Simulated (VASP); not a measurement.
# SiS2 in VASP: a series of runs, part 2 of 2

VASP 6.6.1. The steps go on from the part before.

## Step 4: Single point, HSE06

The input, POSCAR:

```
SiS2
1.0
    3.1989990000      0.0000000000      0.0000000000
   -1.5994990000      2.7704140000      0.0000000000
    0.0000000000      0.0000000000     18.0000000000
Si S
1 2
Direct
    0.0000000000      0.0000000000      0.5000000000
    0.3333330000      0.6666670000      0.5742330000
    0.6666670000      0.3333330000      0.4257670000
```

The input, INCAR.step1:

```
PREC = Accurate
ENCUT = 400
EDIFF = 1E-5
ISMEAR = -1
SIGMA = 0.05
LREAL = F
LASPH = T
NELM = 120
ALGO = Normal
ISIF = 2
LWAVE = T
LCHARG = F
GGA = PE
NBANDS = 15
GGA_COMPAT = F
NELMDL = -8
```

The input, INCAR.step2:

```
PREC = Accurate
ENCUT = 400
EDIFF = 1E-6
ISMEAR = -1
SIGMA = 0.05
LREAL = F
LASPH = T
NELM = 120
ALGO = Normal
ISIF = 2
LWAVE = F
LCHARG = F
GGA = PE
LHFCALC = T
HFSCREEN = 0.2079
PRECFOCK = Normal
ISTART = 1
NBANDS = 15
GGA_COMPAT = F
```

The input, KPOINTS:

```
Automatic mesh
0
Gamma
  6 6 1
```

Potentials or basis: VASP PAW PBE potentials, release 64 (Si, S).

Run with:

```sh
$ cat potpaw_PBE.64/Si/POTCAR potpaw_PBE.64/S/POTCAR > POTCAR
$ cp INCAR.step1 INCAR
$ mpirun -np 1 vasp_std > vasp.out
$ cp INCAR.step2 INCAR
$ mpirun -np 1 vasp_std > vasp.out
```

OUTCAR:

```text
PREC = Accurate
   ENCUT = 400
   EDIFF = 1E-6
   ISMEAR = -1
   LREAL = F
   LASPH = T
   NELM = 120
   ISIF = 2
   GGA = PE
   LHFCALC = T
   HFSCREEN = 0.2079
   PRECFOCK = Normal
   ISTART = 1

 ion  position               nearest neighbor table
   1  0.000  0.000  0.500-   2 2.28   3 2.28   2 2.28   3 2.28   3 2.28   2 2.28
   2  0.333  0.667  0.574-   1 2.28   1 2.28   1 2.28
   3  0.667  0.333  0.426-   1 2.28   1 2.28   1 2.28

  LATTYP: Found a hexagonal cell.
 ALAT       =     3.1989990000
 C/A-ratio  =     5.6267601209

  Lattice vectors:

 A1 = (   3.1989990000,   0.0000000000,   0.0000000000)
 A2 = (  -1.5994990000,   2.7704140000,   0.0000000000)
 A3 = (   0.0000000000,   0.0000000000,  18.0000000000)

Analysis of symmetry for initial positions (statically):
=====================================================================
 Subroutine PRICEL returns:
 Original cell was already a primitive cell.

 Routine SETGRP: Setting up the symmetry group for a
 hexagonal supercell.

 Subroutine GETGRP returns: Found 12 space group operations
 (whereof 12 operations were pure point group operations)
 out of a pool of 24 trial point group operations.

The static configuration has the point symmetry D_3d.

Analysis of symmetry for dynamics (positions and initial velocities):
=====================================================================
 Subroutine PRICEL returns:
 Original cell was already a primitive cell.

 Routine SETGRP: Setting up the symmetry group for a
 hexagonal supercell.

 Subroutine GETGRP returns: Found 12 space group operations
 (whereof 12 operations were pure point group operations)
 out of a pool of 24 trial point group operations.

The dynamic configuration has the point symmetry D_3d.

 Subroutine INISYM returns: Found 12 space group operations
 (whereof 12 operations are pure point group operations),
 and found     1 'primitive' translations

----------------------------------------------------------------------------------------

                                     Primitive cell

  volume of cell :     159.5259

  direct lattice vectors                    reciprocal lattice vectors
     3.198999000  0.000000000  0.000000000     0.312597784  0.180478385  0.000000000
    -1.599499000  2.770414000  0.000000000     0.000000000  0.360956882  0.000000000
     0.000000000  0.000000000 18.000000000     0.000000000  0.000000000  0.055555556

  length of vectors
     3.198999000  3.198998403 18.000000000     0.360956815  0.360956882  0.055555556

  position of ions in fractional coordinates (direct lattice)
     0.000000000  0.000000000  0.500000000
     0.333333000  0.666667000  0.574233000
     0.666667000  0.333333000  0.425767000

  ion indices of the primitive-cell ions
   primitive index   ion index
                 1           1
                 2           2
                 3           3

----------------------------------------------------------------------------------------

 KPOINTS: Automatic mesh

Automatic generation of k-mesh.
 Grid dimensions read from file:
[... 35 lines left out ...]
   NGX,Y,Z   is equivalent  to a cutoff of  12.47, 12.47, 11.08 a.u.
   NGXF,Y,Z  is equivalent  to a cutoff of  24.94, 24.94, 22.17 a.u.
 SYSTEM =  unknown system
   PREC   = accura    normal or accurate (medium, high low for compatibility)
   ISTART =      1    job   : 0-new  1-cont  2-samecut
   ICHARG =      0    charge: 1-file 2-atom 10-const
   ISPIN  =      1    spin polarized calculation?
   LNONCOLLINEAR =      F non collinear calculations
   LSORBIT =      F    spin-orbit coupling
   LASPH  =      T    aspherical Exc in radial PAW
   ENCUT  =  400.0 eV  29.40 Ry    5.42 a.u.   5.22  5.22 29.35*2*pi/ulx,y,z
   NELM   =    120;   NELMIN=  2; NELMDL=  0     # of ELM steps
   EDIFF  = 0.1E-05   stopping-criterion for ELM
   LREAL  =      F    real-space projection
   EDIFFG = 0.1E-04   stopping-criterion for IOM
   NSW    =      0    number of steps for IOM
   IBRION =     -1    ionic relax: 0-MD 1-quasi-New 2-CG
   NFREE  =      0    steps in history (QN), initial steepest desc. (CG)
   ISIF   =      2    stress and relaxation
   ISYM   =      3    0-nonsym 1-usesym 2-fastsym
   POTIM  = 0.5000    time-step for ionic-motion
   TEBEG  =    0.0;   TEEND  =   0.0 temperature during run
   PSTRESS=    0.0 pullay stress
   NELECT =      16.0000    total number of electrons
   NUPDOWN=      -1.0000    fix difference up-down
   EMIN   =  10.00;   EMAX   =-10.00  energy-range for DOS
   EFERMI =   0.00;   METHOD = LEGACY
   ISMEAR =    -1;   SIGMA  =   0.05  broadening in eV -4-tet -1-fermi 0-gaus
   EFERMI_NEDOS =   21; number of points for ismear=-14 and -15
   IALGO  =     38    algorithm
   IMIX   =      1    mixing-type and parameters
     AMIX     =   0.40;   BMIX     =  1.00
     AMIX_MAG =   1.60;   BMIX_MAG =  1.00
  volume/ion in A,a.u.               =      53.18       358.84
  Fermi-wavevector in a.u.,A,eV,Ry     =   0.760626  1.437374  7.871673  0.578552
  Thomas-Fermi vector in A             =   1.859685
   LORBIT       =      0    0 simple, 1 ext, 2 COOP (PROOUT), +10 PAW based schemes
   GGA     = PE    functional components
   LHFCALC =     T    Hartree Fock is set to
   PRECFOCK=normal    Normal, Fast or Accurate (Low or Medium for compatibility)
   ENCUT4O =  -1.0   cutoff for four orbital integrals eV
   NKREDX  =     1    reduce k-point grid by
   NKREDY  =     1    reduce k-point grid by
   NKREDZ  =     1    reduce k-point grid by
   AEXX    =    0.2500 exact exchange contribution
   HFSCREEN=    0.2079 screening length (either q_TF or 0.3 A-1)
   HFSCREENC=   0.2079 screening length for correlation (either q_TF or 0.3 A-1)
   ENCUTFOCK=  -1.0 apply spherical cutoff to Coloumb kernel
   IVDW    =     0    specifies the selected vdW correction
   LEPSILON=     F    determine dielectric tensor
   LRPA    =     F    only Hartree local field effects (RPA)
 non-spin polarized calculation
  energy-cutoff  :      400.00
  volume of cell :      159.53
 maximum number of plane-waves:      2932
 NGX is ok and might be reduce to    24
  NGX = 16; NGY = 16; NGZ = 90

 number of electron      16.0000002 magnetization

 Free energy of the ion-electron system (eV)
  ---------------------------------------------------
  ext. energy  EPLUGINS =         0.00000000
  ---------------------------------------------------
  free energy    TOTEN  =       -18.47893308 eV

  energy without entropy =      -18.47893307  energy(sigma->0) =      -18.47893307

 E-fermi :  -1.7111     XC(G=0):  -3.1220

 val. band max:       -2.8346567617   @ k =   0.1667   0.0000   0.0000
 cond. band min:      -0.6514468965   @ k =   0.5000  -0.0000   0.0000
 fundamental gap:      2.1832098652
 Fermi energy:        -1.7110625493

 k-point     1 :       0.0000    0.0000    0.0000
  band No.  band energies     occupation
      1     -20.2852      2.00000
      2     -17.4037      2.00000
      3      -9.4227      2.00000
      4      -4.7071      2.00000
      5      -3.2442      2.00000
      6      -3.2442      2.00000
      7      -3.1635      2.00000
      8      -3.1635      2.00000
      9       2.6500      0.00000
     10       3.1964      0.00000
     11       3.6161      0.00000
     12       3.6802      0.00000
     13       3.6802      0.00000
     14       3.8046      0.00000
[... 95 lines left out ...]
      2     -16.1420      2.00000
      3     -12.0214      2.00000
      4      -8.5824      2.00000
      5      -8.5824      2.00000
      6      -8.1261      2.00000
      7      -4.4147      2.00000
      8      -4.4147      2.00000
      9       1.1041      0.00000
     10       4.5617      0.00000
     11       4.5617      0.00000
     12       6.2048      0.00000
     13       7.8873      0.00000
     14       8.0576      0.00000
     15       8.0576      0.00000

------------------------ aborting loop because EDIFF is reached ----------------------------------------

  FORCE on cell =-STRESS in cart. coord.  units (eV):
  Direction    XX          YY          ZZ          XY          YZ          ZX
  --------------------------------------------------------------------------------------
  -------------------------------------------------------------------------------------
  Total        1.8428465      1.8428460     -0.9668711      0.0000003      0.0000000      0.0000000
  in kB       18.5083822     18.5083768     -9.7106405      0.0000033      0.0000000      0.0000000
  external PRESSURE =       9.1020395 kB  Pullay stress =       0.0000000 kB

 VOLUME and BASIS-vectors are now :
 -----------------------------------------------------------------------------
  energy-cutoff  :      400.00
  volume of cell :      159.53
      direct lattice vectors                 reciprocal lattice vectors
     3.198999000  0.000000000  0.000000000     0.312597784  0.180478385  0.000000000
    -1.599499000  2.770414000  0.000000000     0.000000000  0.360956882  0.000000000
     0.000000000  0.000000000 18.000000000     0.000000000  0.000000000  0.055555556

 POSITION                                       TOTAL-FORCE (eV/Angst)
 -----------------------------------------------------------------------------------
      0.00000      0.00000      9.00000         0.000000      0.000000      0.000000
     -0.00000      1.84694     10.33619         0.000000     -0.000000     -0.349288
      1.59950      0.92347      7.66381        -0.000000      0.000000      0.349288
 -----------------------------------------------------------------------------------
    total drift:                               -0.000000     -0.000000      0.000000

  FREE ENERGIE OF THE ION-ELECTRON SYSTEM (eV)
  ---------------------------------------------------
  free  energy   TOTEN  =       -18.4789330750 eV

  energy  without entropy=      -18.4789330749  energy(sigma->0) =      -18.47893307
```

Run time: 3 min. Hardware: 1 thread of Intel Xeon 8481C, shared host; peak memory 0.35 GiB.

Results:

| Quantity | Value |
| --- | --- |
| Free energy | -18.4789 eV |
| Largest force | 0.349 eV/Å |
| Band gap on the k mesh | 2.18 eV (least direct gap 2.98 eV) |

Forces in eV/Å, atoms in the order of the input:
```
Si   0.000  0.000  0.000
S    0.000  0.000 -0.349
S    0.000  0.000  0.349
```

Caveat: there is no dipole correction, which matters where the two faces differ; the PAW data sets were made with another functional, which shifts forces and pressure a little.

## Step 5: Relaxation of the atoms, PBEsol

The input, INCAR:

```
PREC = Accurate
ENCUT = 450
EDIFF = 1E-7
ISMEAR = -1
SIGMA = 0.05
LREAL = False
LASPH = True
NELM = 120
ALGO = Normal
ISIF = 2
LWAVE = False
LCHARG = False
GGA = PS
IBRION = 2
NSW = 100
EDIFFG = -0.03
GGA_COMPAT = False
NELMIN = 4
NELMDL = -8
```

The input, KPOINTS:

```
Automatic mesh
0
Gamma
  9 9 1
```

The input, POSCAR:

```
SiS2
1.0
    3.1989990000      0.0000000000      0.0000000000
   -1.5994990000      2.7704140000      0.0000000000
    0.0000000000      0.0000000000     18.0000000000
Si S
1 2
Direct
    0.0000000000      0.0000000000      0.5000000000
    0.3333330000      0.6666670000      0.5734100000
    0.6666670000      0.3333330000      0.4265900000
```

Run with:

```sh
$ cat potpaw_PBE.64/Si/POTCAR potpaw_PBE.64/S/POTCAR > POTCAR
$ mpirun -np 1 vasp_std > vasp.out
```

Run time: 49 s. Hardware: 1 thread of Intel Xeon 8481C, shared host; peak memory 0.25 GiB.

Results (log left out):

```
Free energy               : -16.3883 eV
Energy gained by relaxing : 1.3 meV/atom
Ionic steps               : 3
Band gap on the k mesh    : 1.31 eV (least direct gap 2.06 eV)
```

The path:
```
step  energy change (eV)  largest force (eV/Å)  pressure (GPa)
   1              0.0000                0.2615            1.54
   2             -0.0037                0.0364            1.23
   3             -0.0038                0.0005            1.18
```

Final structure:
```xyz
3
Lattice="3.1990 0.0000 0.0000 -1.5995 2.7704 0.0000 0.0000 0.0000 18.0000" Properties=species:S:1:pos:R:3 pbc="T T T"
Si    0.0000    0.0000    9.0000
S     0.0000    1.8469   10.3361
S     1.5995    0.9235    7.6639
```

Levels at points of the mesh, in eV from the valence-band top:
| k point | band 6 | band 7 | band 8 | band 9 | band 10 | band 11 |
| --- | --- | --- | --- | --- | --- | --- |
| (0.00, 0.00, 0.00) | -0.44 | -0.32 | -0.32 | 4.36 | 4.81 | 5.29 |

Caveat: there is no dipole correction, which matters where the two faces differ; the PAW data sets were made with another functional, which shifts forces and pressure a little.

## Step 6: Summary

| task | level | cell | k mesh | cutoff (eV) | grid for exact exchange (PRECFOCK) | share of exact exchange | screening parameter | gap on the mesh (eV) | largest force (eV/Å) |
| --- | --- | --- | --- | --- | --- | --- | --- | --- | --- |
| single point | r2SCAN | a = 3.199, b = 3.199, c = 18.000 Å, angles 90.0, 90.0, 120.0°, 3 atoms, atomic positions A | 6 × 6 × 1 | 440 | - | - | - | 1.70 | 0.16 |
| single point | PBEsol | a = 3.199, b = 3.199, c = 18.000 Å, angles 90.0, 90.0, 120.0°, 3 atoms, atomic positions A | 9 × 9 × 1 | 400 | - | - | - | 1.30 | - |
| single point | HSE06 | a = 3.199, b = 3.199, c = 18.000 Å, angles 90.0, 90.0, 120.0°, 3 atoms, atomic positions A | 6 × 6 × 1 | 400 | Normal | 0.25 | 0.2079 1/Å | 2.18 | 0.35 |
| relaxation of the atoms | PBEsol | atoms relaxed from a = 3.199, b = 3.199, c = 18.000 Å, angles 90.0, 90.0, 120.0°, 3 atoms, atomic positions B | 9 × 9 × 1 | 450 | - | - | - | 1.31 | - |

Alike in all rows: potentials or basis VASP PAW PBE potentials, release 64 (Si, S); no spin polarisation; smearing fermi-dirac 0.05 eV.

On the cell as given the gap runs from 1.30 eV (PBEsol) to 2.18 eV (HSE06); the meshes differ, which moves gaps too.

Caveats: there is no dipole correction, which matters where the two faces differ; the PAW data sets were made with another functional, which shifts forces and pressure a little.

Total energies depend on the potentials used, so only differences within one code and one set of settings carry meaning.
